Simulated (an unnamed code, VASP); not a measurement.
One calculation of BiO, two programs

INCAR

```
ALGO = Normal
EDIFF = 1E-6
ENCUT = 600
GGA = PE
GGA_COMPAT = False
ISIF = 2
ISMEAR = -4
LASPH = True
LCHARG = True
LELF = True
LREAL = False
LVHAR = True
LWAVE = False
NBANDS = 18
NELM = 120
PREC = Accurate
SIGMA = 0.1
```

Contents of KPOINTS:

```
k-points
0
Gamma
  6 6 6
```

File POSCAR:

```
BiO
1.0
    1.9998985427      1.1546419620      3.1223286876
   -1.9998985427      1.1546419620      3.1223286876
    0.0000000000     -2.3092839240      3.1223286876
Bi O
1 1
Direct
    0.0072720000      0.0072720000      0.0072720000
    0.2677280000      0.2677280000      0.2677280000
```

Input for the unnamed code:

```yaml
crystal:
  lattice:
    - [1.9998985427, 1.154641962, 3.1223286876]
    - [-1.9998985427, 1.154641962, 3.1223286876]
    - [0.0, -2.309283924, 3.1223286876]
  atoms:
    - { symbol: Bi, position: [0.007272, 0.007272, 0.007272] }
    - { symbol: O, position: [0.267728, 0.267728, 0.267728] }
basis: {}
kpoints:
  mp_grid: { grid: [6, 6, 6] }
hamiltonian:
  xc: pbe
scf:
  occupations: { method: tetrahedron_uncorrected }
  n_extra_bands: 12
output:
  forces: true
  stress: false
  eigenvalues: true
```

Alike in both runs: task single point; functional PBE; k mesh 6 × 6 × 6; no spin polarisation.

|  | VASP | unnamed code |
| --- | --- | --- |
| version | VASP 6.6.1 | unnamed code |
| potentials or method | VASP PAW PBE potentials, release 64 (Bi_d, O) | scalar-relativistic, plane waves, PAW |
| plane-wave cutoff (eV) | 600 | 420 |
| occupations | tetrahedron | tetrahedron-uncorrected |
| valence electrons in the cell | 21 | 21 |

|  | VASP | unnamed code | unnamed code less VASP |
| --- | --- | --- | --- |
| gap on the k mesh at the Fermi level (eV) | none | none | - |
| rms of the force components (eV/Å) | 0.011 | 0.012 | +0.0004 |

Atom by atom the forces differ by 0.000 eV/Å (rms over components). A gap of «none» marks a metal or a gap that the smearing closes. The unnamed code's warnings: band table not solved further.

Spin-orbit coupling is off throughout.

Time and hardware:

|  | unnamed code | VASP |
| --- | --- | --- |
| wall time | 5.8 s | not given |
| run on | 1 thread | 1 core |
| processor | not recorded | Intel Xeon Platinum 8375C (Ice Lake) |
| launch command | `dft run input.yaml --threads 1 --pin off --max-ram 1331MiB --backend cpu --events-out ev --progress --plain --runs-dir out` | `mpirun -np 1 vasp_std > vasp.out` |

Each time is that of a single run on a shared host, so it is rough. A time includes anything else that the run computed. The unnamed code was a development build.
